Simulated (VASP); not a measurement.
# GaAs (F-43m) in VASP: notebook

Runs on GaAs. Level: PBEsol. Tasks: elastic constants.

Program: VASP 6.6.1. These are calculated values, not measurements. Logs are shortened: lines on timing, memory, paths and dates and some standing lists are left out, and cuts for length are marked.

**1. The cell of the first run**

The structure is cubic, space group F-43m (No. 216). The conventional cell has a = 5.658 Å, b = 5.658 Å, c = 5.658 Å, α = 90.00°, β = 90.00°, γ = 90.00°. Ga (site symmetry -43m) has 4 As at 2.45 Å within 3.2 Å. Within 3.2 Å of As (site symmetry -43m) lie 4 Ga at 2.45 Å.

**2. Elastic constants, PBEsol**

The input, INCAR:

```
SYSTEM = GaAs
  PREC = Accurate
  ENCUT = 600
  EDIFF = 1E-8
  ISMEAR = 0
  SIGMA = 0.01
  LREAL = .False.
  LASPH = .True.
  NELM = 60
  ALGO = Normal
  ISIF = 3
  LWAVE = .False.
  LCHARG = .False.
  GGA = PS
  IBRION = 6
  NFREE = 2
  POTIM = 0.015
  NSW = 1
```

The input, KPOINTS:

```
Automatic mesh
0
Gamma
  8 8 8
  0 0 0
```

The input, POSCAR:

```
GaAs
1.0
    0.0000000000      2.8291964412      2.8291964412
    2.8291964412      0.0000000000      2.8291964412
    2.8291964412      2.8291964412      0.0000000000
Ga As
1 1
Direct
    0.0000000000      0.0000000000      0.0000000000
    0.7500000000      0.7500000000      0.7500000000
```

Potentials or basis: VASP PAW PBE potentials, release 64 (Ga_d, As).

Command:

```
$ cat potpaw_PBE.64/Ga_d/POTCAR potpaw_PBE.64/As/POTCAR > POTCAR
$ mpirun -np 1 vasp_std > vasp.out
```

OUTCAR:

```text
SYSTEM = GaAs
   PREC = Accurate
   ENCUT = 600
   EDIFF = 1E-8
   ISMEAR = 0
   LREAL = .False.
   LASPH = .True.
   NELM = 60
   ISIF = 3
   GGA = PS
   IBRION = 6
   NFREE = 2
   POTIM = 0.015
   NSW = 1

 ion  position               nearest neighbor table
   1  0.000  0.000  0.000-   2 2.45   2 2.45   2 2.45   2 2.45
   2  0.750  0.750  0.750-   1 2.45   1 2.45   1 2.45   1 2.45

  LATTYP: Found a face centered cubic cell.
 ALAT       =     5.6583928824

  Lattice vectors:

 A1 = (   0.0000000000,   2.8291964412,   2.8291964412)
 A2 = (   2.8291964412,   0.0000000000,   2.8291964412)
 A3 = (   2.8291964412,   2.8291964412,   0.0000000000)

Analysis of symmetry for initial positions (statically):
=====================================================================
 Subroutine PRICEL returns:
 Original cell was already a primitive cell.

 Routine SETGRP: Setting up the symmetry group for a
 face centered cubic supercell.

 Subroutine GETGRP returns: Found 24 space group operations
 (whereof 24 operations were pure point group operations)
 out of a pool of 48 trial point group operations.

The static configuration has the point symmetry T_d .

Analysis of symmetry for dynamics (positions and initial velocities):
=====================================================================
 Subroutine PRICEL returns:
 Original cell was already a primitive cell.

 Routine SETGRP: Setting up the symmetry group for a
 face centered cubic supercell.

 Subroutine GETGRP returns: Found 24 space group operations
 (whereof 24 operations were pure point group operations)
 out of a pool of 48 trial point group operations.

The dynamic configuration has the point symmetry T_d .

 Subroutine INISYM returns: Found 24 space group operations
 (whereof 24 operations are pure point group operations),
 and found     1 'primitive' translations

----------------------------------------------------------------------------------------

                                     Primitive cell

  volume of cell :      45.2918

  direct lattice vectors                    reciprocal lattice vectors
     0.000000000  2.829196441  2.829196441    -0.176728626  0.176728626  0.176728626
     2.829196441  0.000000000  2.829196441     0.176728626 -0.176728626  0.176728626
     2.829196441  2.829196441  0.000000000     0.176728626  0.176728626 -0.176728626

  length of vectors
     4.001087978  4.001087978  4.001087978     0.306102960  0.306102960  0.306102960

  position of ions in fractional coordinates (direct lattice)
     0.000000000  0.000000000  0.000000000
     0.750000000  0.750000000  0.750000000

  ion indices of the primitive-cell ions
   primitive index   ion index
                 1           1
                 2           2

----------------------------------------------------------------------------------------

 KPOINTS: Automatic mesh

Automatic generation of k-mesh.
 Grid dimensions read from file:
 generate k-points for:    8    8    8

 Generating k-lattice:

  Cartesian coordinates                     Fractional coordinates (reciprocal lattice)
    -0.022091078  0.022091078  0.022091078     0.125000000  0.000000000  0.000000000
[... 112 lines left out ...]
  FORCE on cell =-STRESS in cart. coord.  units (eV):
  Direction    XX          YY          ZZ          XY          YZ          ZX
  --------------------------------------------------------------------------------------
  -------------------------------------------------------------------------------------
  Total        0.0418949      0.0418949      0.0418949      0.0000000     -0.0000000     -0.0000000
  in kB        1.4820132      1.4820132      1.4820132      0.0000000     -0.0000000     -0.0000000
  external PRESSURE =       1.4820132 kB  Pullay stress =       0.0000000 kB
[... 89 lines left out ...]
  FREE ENERGIE OF THE ION-ELECTRON SYSTEM (eV)
  ---------------------------------------------------
  free  energy   TOTEN  =        -9.0831589119 eV

  energy  without entropy=       -9.0831589119  energy(sigma->0) =       -9.08315891

[... ionic steps 4 to 14 ...]

--------------------------------------- Ionic step       15  -------------------------------------------

 number of electron      18.0000006 magnetization

------------------------ aborting loop because EDIFF is reached ----------------------------------------
[... 67 lines left out ...]
--------------------------------------- Ionic step       17  -------------------------------------------

 number of electron      18.0000010 magnetization

 Free energy of the ion-electron system (eV)
  ---------------------------------------------------
  ext. energy  EPLUGINS =         0.00000000
  ---------------------------------------------------
  free energy    TOTEN  =        -9.08630382 eV

  energy without entropy =       -9.08630382  energy(sigma->0) =       -9.08630382

 E-fermi :   3.8981     XC(G=0):  -9.7610

 val. band max:        3.8280916727   @ k =   0.0000   0.0000   0.0000
 cond. band min:       4.2193195409   @ k =   0.0000   0.0000   0.0000
 fundamental gap:      0.3912278682
 Fermi energy:         3.8981495496

 k-point     1 :       0.0000    0.0000    0.0000
  band No.  band energies     occupation
      1     -10.9923      2.00000
      2     -10.9908      2.00000
      3     -10.9888      2.00000
      4     -10.9112      2.00000
      5     -10.9112      2.00000
      6      -8.9520      2.00000
      7       3.7359      2.00000
      8       3.7830      2.00000
      9       3.8281      2.00000
     10       4.2193      0.00000
     11       7.4408      0.00000
     12       7.4706      0.00000
     13       7.5026      0.00000
[... 354 lines left out ...]
  band No.  band energies     occupation
      1     -11.0793      2.00000
      2     -10.9663      2.00000
      3     -10.9588      2.00000
      4     -10.9155      2.00000
      5     -10.9077      2.00000
      6      -6.8475      2.00000
      7      -2.6983      2.00000
      8       0.5305      2.00000
      9       1.8125      2.00000
     10       6.7419      0.00000
     11       7.8334      0.00000
     12      10.0909      0.00000
     13      11.3835      0.00000

 [... further k-points ...]

------------------------ aborting loop because EDIFF is reached ----------------------------------------

  FORCE on cell =-STRESS in cart. coord.  units (eV):
  Direction    XX          YY          ZZ          XY          YZ          ZX
  --------------------------------------------------------------------------------------
  -------------------------------------------------------------------------------------
  Total        0.0419316      0.0442808      0.0442808      0.0000000     -0.1086717      0.0000000
  in kB        1.4833144      1.5664156      1.5664156      0.0000000     -3.8442158      0.0000000
  external PRESSURE =       1.5387152 kB  Pullay stress =       0.0000000 kB
[... 17 lines left out ...]
  FREE ENERGIE OF THE ION-ELECTRON SYSTEM (eV)
  ---------------------------------------------------
  free  energy   TOTEN  =        -9.0863038234 eV

  energy  without entropy=       -9.0863038234  energy(sigma->0) =       -9.08630382

 INTERNAL STRAIN TENSORS FROM STRAINED CELLS
 ============================================

 INTERNAL STRAIN TENSOR FOR ION    1 for displacements in x,y,z  (eV/Angst):
          X           Y           Z          XY          YZ          ZX
  --------------------------------------------------------------------------------
  x    -0.00000     0.00000     0.00000     0.00000    -7.25387     0.00000
  y    -0.00000     0.00000     0.00000     0.00000    -0.00000    -7.25392
  z    -0.00000     0.00000     0.00000    -7.25341    -0.00000     0.00000

 INTERNAL STRAIN TENSORS FROM DISPLACED ATOMS
 ============================================

 INTERNAL STRAIN TENSOR FOR ION    1 for displacements in x,y,z  (eV/Angst):
          X           Y           Z          XY          YZ          ZX
  --------------------------------------------------------------------------------
  x    -0.00000     0.00000     0.00000     0.00000    -7.25159     0.00000
  y     0.00000     0.00000     0.00000     0.00000     0.00000    -7.25159
  z     0.00000     0.00000    -0.00000    -7.25159     0.00000     0.00000

 INTERNAL STRAIN TENSOR FOR ION    2 for displacements in x,y,z  (eV/Angst):
          X           Y           Z          XY          YZ          ZX
  --------------------------------------------------------------------------------
  x     0.00000    -0.00000    -0.00000     0.00000     7.24319     0.00000
  y    -0.00000     0.00000    -0.00000     0.00000     0.00000     7.24319
  z    -0.00000    -0.00000     0.00000     7.24319     0.00000     0.00000

 Eigenvectors and eigenvalues of the dynamical matrix
 ----------------------------------------------------

   1 f  =    7.909486 THz    49.696768 2PiTHz  263.832065 cm-1    32.710992 meV
             X         Y         Z           dx          dy          dz
      0.000000  0.000000  0.000000    -0.720137    0.000000    0.000000
      4.243795  4.243795  4.243795     0.693832    0.000000    0.000000
[... 21 lines left out ...]
   6 f/i=    0.004955 THz     0.031135 2PiTHz    0.165288 cm-1     0.020493 meV
             X         Y         Z           dx          dy          dz
      0.000000  0.000000  0.000000     0.000000   -0.693832    0.000000
      4.243795  4.243795  4.243795     0.000000   -0.720137    0.000000

--------------------------------------------------------------------------------------------------------

 ELASTIC MODULI CONTR FROM IONIC RELAXATION (kBar)
 Direction    XX          YY          ZZ          XY          YZ          ZX
 --------------------------------------------------------------------------------
 XX          -0.0000      0.0000      0.0000      0.0000     -0.0000      0.0000
 YY           0.0000     -0.0000     -0.0000      0.0000      0.0000     -0.0000
 ZZ           0.0000     -0.0000     -0.0000     -0.0000      0.0000      0.0000
 XY           0.0000      0.0000     -0.0000   -201.0003      0.0000      0.0000
 YZ          -0.0000      0.0000      0.0000      0.0000   -201.0003      0.0000
 ZX           0.0000     -0.0000      0.0000      0.0000      0.0000   -201.0003
 --------------------------------------------------------------------------------

 TOTAL ELASTIC MODULI (kBar)
 Direction    XX          YY          ZZ          XY          YZ          ZX
 --------------------------------------------------------------------------------
 XX        1104.4199    498.8194    498.8194      0.0000     -0.0000      0.0000
 YY         498.8194   1104.4199    498.8194      0.0000      0.0000     -0.0000
 ZZ         498.8194    498.8194   1104.4199     -0.0000      0.0000      0.0000
 XY           0.0000      0.0000     -0.0000    551.7561      0.0000      0.0000
 YZ          -0.0000      0.0000      0.0000      0.0000    551.7561      0.0000
 ZX           0.0000     -0.0000      0.0000      0.0000      0.0000    551.7561
 --------------------------------------------------------------------------------
```

Run time: 9.3 min. Hardware: 1 thread of AMD EPYC 7R13 (Zen 3), shared host; peak memory 0.32 GiB.

Results:

| Item | Value |
| --- | --- |
| Elastic constants C11, C12, C44 | 110, 50, 55 GPa |
| Voigt bulk modulus | 70 GPa |
| Highest phonon frequency at Γ, LO-TO splitting left out | 264 cm⁻¹ |

Phonon frequencies in cm⁻¹ (negative: imaginary):
| q point | frequencies |
| --- | --- |
| (0.000, 0.000, 0.000) | 0 0 0 264 264 264 |

Elastic tensor in Voigt notation (GPa, in the Cartesian axes of the cell as first typed):
```
110  50  50   0   0   0
 50 110  50   0   0   0
 50  50 110   0   0   0
  0   0   0  55   0   0
  0   0   0   0  55   0
  0   0   0   0   0  55
```

Clamped-ion elastic tensor (GPa):
```
110  50  50   0   0   0
 50 110  50   0   0   0
 50  50 110   0   0   0
  0   0   0  75   0   0
  0   0   0   0  75   0
  0   0   0   0   0  75
```

Caveat: the PAW data sets were made with another functional, which shifts forces and pressure a little.

**3. Elastic constants, PBEsol**

The input, INCAR:

```
PREC = Accurate ; ENCUT = 600
EDIFF = 1E-8 ; ISMEAR = 0
SIGMA = 0.01 ; LREAL = False
LASPH = True ; NELM = 100
ALGO = Normal ; ISIF = 3
LWAVE = False ; LCHARG = True
GGA = PS ; NBANDS = 16
IBRION = 6 ; NFREE = 2
POTIM = 0.015 ; NSW = 1
```

The input, KPOINTS:

```
regular mesh
0
Gamma
  8 8 8
```

POSCAR is that of step 2.

Potentials or basis: VASP PAW PBE potentials, release 64 (Ga_d, As).

Command:

```
$ cat potpaw_PBE.64/Ga_d/POTCAR potpaw_PBE.64/As/POTCAR > POTCAR
$ mpirun -np 1 vasp_std > vasp.out
```

OUTCAR:

```text
PREC = Accurate
   ENCUT = 600
   EDIFF = 1E-8
   ISMEAR = 0
   LREAL = False
   LASPH = True
   NELM = 100
   ISIF = 3
   GGA = PS
   IBRION = 6
   NFREE = 2
   POTIM = 0.015
   NSW = 1

 ion  position               nearest neighbor table
   1  0.000  0.000  0.000-   2 2.45   2 2.45   2 2.45   2 2.45
   2  0.750  0.750  0.750-   1 2.45   1 2.45   1 2.45   1 2.45

[... 905 lines left out ...]
      0.000000  0.000000  0.000000    -0.000000    0.000000    0.720112
      4.243795  4.243795  4.243795    -0.000000   -0.000000   -0.693858
[... 21 lines left out ...]
   6 f/i=    0.004668 THz     0.029333 2PiTHz    0.155722 cm-1     0.019307 meV
             X         Y         Z           dx          dy          dz
      0.000000  0.000000  0.000000     0.490632    0.000000    0.490632
      4.243795  4.243795  4.243795     0.509196    0.000000    0.509196

--------------------------------------------------------------------------------------------------------

 ELASTIC MODULI CONTR FROM IONIC RELAXATION (kBar)
 Direction    XX          YY          ZZ          XY          YZ          ZX
 --------------------------------------------------------------------------------
 XX          -0.0000     -0.0000     -0.0000      0.0000      0.0000      0.0000
 YY          -0.0000     -0.0000     -0.0000      0.0000      0.0000     -0.0000
 ZZ          -0.0000     -0.0000     -0.0000      0.0000      0.0000      0.0000
 XY           0.0000      0.0000      0.0000   -200.9933     -0.0000      0.0000
 YZ           0.0000      0.0000      0.0000     -0.0000   -200.9933      0.0000
 ZX           0.0000     -0.0000      0.0000      0.0000      0.0000   -200.9933
 --------------------------------------------------------------------------------

 TOTAL ELASTIC MODULI (kBar)
 Direction    XX          YY          ZZ          XY          YZ          ZX
 --------------------------------------------------------------------------------
 XX        1103.8281    498.2539    498.2539     -0.0000     -0.0000      0.0000
 YY         498.2539   1103.8281    498.2539     -0.0000      0.0000     -0.0000
 ZZ         498.2539    498.2539   1103.8281      0.0000      0.0000     -0.0000
 XY          -0.0000     -0.0000      0.0000    551.8145     -0.0000      0.0000
 YZ          -0.0000      0.0000      0.0000     -0.0000    551.8145      0.0000
 ZX           0.0000     -0.0000     -0.0000      0.0000      0.0000    551.8145
 --------------------------------------------------------------------------------
```

stdout:

```text
POSCAR found type information on POSCAR GaAs
 POSCAR found :  2 types and       2 ions
 scaLAPACK will be used
 -----------------------------------------------------------------------------
|                                                                             |
|                                                                             |
|     You enforced a specific xc type in the INCAR file but a different       |
|     I HOPE YOU KNOW WHAT YOU ARE DOING!                                     |
|                                                                             |
[... 33 lines left out ...]
 Finite differences progress:
 bond charge predicted
 Finite differences progress:
 bond charge predicted
 Finite differences progress:
 bond charge predicted
 Finite differences progress:
 bond charge predicted
 Finite differences progress:
 bond charge predicted
 Finite differences progress:
```

Run time: 13 min. Hardware: 1 thread of AMD EPYC 7R13 (Zen 3), shared host; peak memory 0.34 GiB.

What came out:

- Elastic constants C11, C12, C44: 110, 50, 55 GPa
- Voigt bulk modulus: 70 GPa
- Highest phonon frequency at Γ, LO-TO splitting left out: 264 cm⁻¹

Phonon frequencies in cm⁻¹ (negative: imaginary):
```csv
q point,frequencies
"(0.000, 0.000, 0.000)",0 0 0 264 264 264
```

Elastic tensor in Voigt notation (GPa, in the Cartesian axes of the cell as first typed):
```
110  50  50   0   0   0
 50 110  50   0   0   0
 50  50 110   0   0   0
  0   0   0  55   0   0
  0   0   0   0  55   0
  0   0   0   0   0  55
```

Clamped-ion elastic tensor (GPa):
```
110  50  50   0   0   0
 50 110  50   0   0   0
 50  50 110   0   0   0
  0   0   0  75   0   0
  0   0   0   0  75   0
  0   0   0   0   0  75
```

Caveat: the PAW data sets were made with another functional, which shifts forces and pressure a little.
